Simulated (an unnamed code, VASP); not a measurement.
# One calculation of FeBiO3, two programs

```
Fe Bi O
1.0
     2.81887    1.62748    4.70960
    -2.81887    1.62748    4.70960
     0.00000   -3.25495    4.70960
Fe Bi O
2 2 6
Cartesian
  0.0000 0.0000 3.1387
  0.0000 0.0000 10.2031
  0.0000 0.0000 0.0246
  0.0000 0.0000 7.0890
  -0.4074 -1.5411 8.7608
  1.5383 0.4177 8.7608
  -1.1309 1.1234 8.7608
  1.1309 -2.1316 6.4060
  -2.4114 0.0864 6.4060
  1.2805 2.0452 6.4060
```

Alike in both runs: functional PBE; k mesh 4 × 4 × 4; occupations gaussian, width 0.05 eV; collinear spin; Hubbard terms Fe d U = 4.0 eV.

The unnamed code relaxed the structure, and its values are those at the end. VASP's run is a single point on that final structure, the one shown.

|  | VASP | unnamed code |
| --- | --- | --- |
| version | VASP 6.6.1 | unnamed code |
| potentials or method | VASP PAW PBE potentials, release 64 (Fe, Bi_d, O), cutoff 600 eV | scalar-relativistic, plane waves, PAW |
| valence electrons in the cell | 82 | 98 |

|  | VASP | unnamed code | unnamed code less VASP |
| --- | --- | --- | --- |
| gap on the k mesh at the Fermi level (eV) | 2.22 | 2.24 | +0.017 |
| least direct gap on the mesh (eV) | 2.24 | 2.29 | +0.046 |
| pressure (GPa) | -1.5 | 0.0 | +1.51 |
| rms of the force components (eV/Å) | 0.047 | 0.002 | -0.0454 |
| net moment per atom (μB) | 0.00 | 0.00 | 0.000 |
| size of the moment on the site where the two differ most (μB) | 4.16 | 3.82 | -0.343 |

Site moments also hang on the region over which each program counts them. The programs project onto different local orbitals, so the same U acts differently, and such runs can settle in different states. VASP's potentials hold 82 valence electrons a cell and the unnamed code's 98, so a difference there can come from the potentials and not from the codes.

Neither program's run includes spin-orbit coupling.

Time and hardware:

|  | unnamed code | VASP |
| --- | --- | --- |
| wall time | 26 s | not given |
| run on | 8 threads | 1 core |
| processor | Arm Neoverse V2 | Intel Xeon 8259CL |
| launch command | `dft run input.yaml --threads 8 --pin off --max-ram 22528MiB --backend cpu --events-out ev --progress --plain --runs-dir out` | `mpirun -np 1 vasp_std > vasp.out` |

Each run was timed once on a shared host, so it is rough. The unnamed code's time covers its whole relaxation, of 9 steps. The unnamed code was a development build.
